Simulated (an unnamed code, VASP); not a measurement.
## Two plane-wave programs on K2H6Pt

```
K H Pt
1.0
     0.00000    4.06002    4.06002
     4.06002    0.00000    4.06002
     4.06002    4.06002    0.00000
K H Pt
2 6 1
Cartesian
  6.0900 6.0900 6.0900
  2.0300 2.0300 2.0300
  4.0600 4.0600 6.4787
  4.0600 1.6414 4.0600
  1.6414 4.0600 4.0600
  4.0600 4.0600 1.6414
  4.0600 6.4787 4.0600
  6.4787 4.0600 4.0600
  0.0000 0.0000 0.0000
```

Alike in both runs: task relaxation of the atoms; functional LDA; k mesh 4 × 4 × 4; no spin polarisation.

|  | VASP | unnamed code |
| --- | --- | --- |
| version | VASP 6.6.1 | unnamed code |
| potentials or method | VASP PAW LDA potentials, release 64 (K_sv, H, Pt), cutoff 450 eV | plane waves, PAW |
| occupations | fermi-dirac, width 0.1 eV | fermi-dirac |
| valence electrons in the cell | 34 | 42 |

The unnamed code gave:

- gap on the k mesh at the Fermi level, each at its own relaxed structure (eV): 3.71

Question: Which values does VASP return?

Answer: gap on the k mesh at the Fermi level, each at its own relaxed structure (eV): 3.69.

LDA's correlation is that of Perdew and Zunger in VASP and of Perdew and Wang (1992) in the unnamed code. VASP's potentials hold 34 valence electrons a cell and the unnamed code's 42, so a difference there can come from the potentials and not from the codes.

Neither program's run includes spin-orbit coupling.

Run times:

- unnamed code: 3.7 s of wall time on 1 thread of an Arm Neoverse V1.

Each time is that of a single run on a shared host, so it is rough. The unnamed code's time covers its whole relaxation, of 2 steps. The unnamed code was a development build. These times show the scale of the cost.
